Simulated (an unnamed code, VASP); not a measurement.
# Al3GaN4: VASP beside the unnamed code

```xyz
16
Lattice="0.0000 -4.4012 0.0000 0.0000 0.0000 -4.4012 8.8025 -0.8802 0.0000" Properties=species:S:1:pos:R:3 pbc="T T T"
Al    8.2646   -2.2006   -4.4012
Al    3.8634   -2.2006   -4.4012
Al    8.2646   -4.4012   -2.2006
Al    3.8634   -4.4012   -2.2006
Al    1.6628   -2.2006   -2.2006
Al    6.0640   -2.2006   -2.2006
Ga    1.6628   -4.4012   -4.4012
Ga    6.0640   -4.4012   -4.4012
N     0.5381   -1.1247   -3.2765
N     4.9393   -1.1247   -3.2765
N     0.5381   -3.2765   -1.1247
N     4.9393   -3.2765   -1.1247
N     7.1887   -1.1247   -1.1247
N     2.7875   -1.1247   -1.1247
N     7.1887   -3.2765   -3.2765
N     2.7875   -3.2765   -3.2765
```

Alike in both runs: task single point; functional r2SCAN; k mesh 5 × 5 × 3; occupations gaussian, width 0.05 eV; no spin polarisation.

```csv
,VASP,unnamed code
version,VASP 6.6.1,unnamed code
potentials or method,"VASP PAW PBE potentials, release 64 (Al, Ga_d, N)","scalar-relativistic, plane waves, PAW"
plane-wave cutoff (eV),520,500
valence electrons in the cell,84,84
```

```tsv
	VASP	unnamed code	unnamed code less VASP
gap on the k mesh at the Fermi level (eV)	2.73	2.73	+0.001
least direct gap on the mesh (eV)	2.73	2.73	+0.001
pressure (GPa)	10.1	9.9	-0.18
traceless stress, the component that is largest in VASP (GPa)	15.20	15.05	-0.151
rms of the force components (eV/Å)	2.867	2.821	-0.0457
```

VASP's potentials were made for PBE, not for r2SCAN. Atom by atom the forces differ by 0.056 eV/Å (rms over components).

How long it took:

- unnamed code: 43 s of wall time on 2 threads of an Arm Neoverse V2, started by `dft run input.yaml --threads 2 --pin off --max-ram 5120MiB --backend cpu --events-out ev --progress --plain --runs-dir out`.

Each run was timed once on a host shared with other jobs, which can slow it. A time includes anything else that the run computed. The unnamed code was a development build. These times show the scale of the cost.
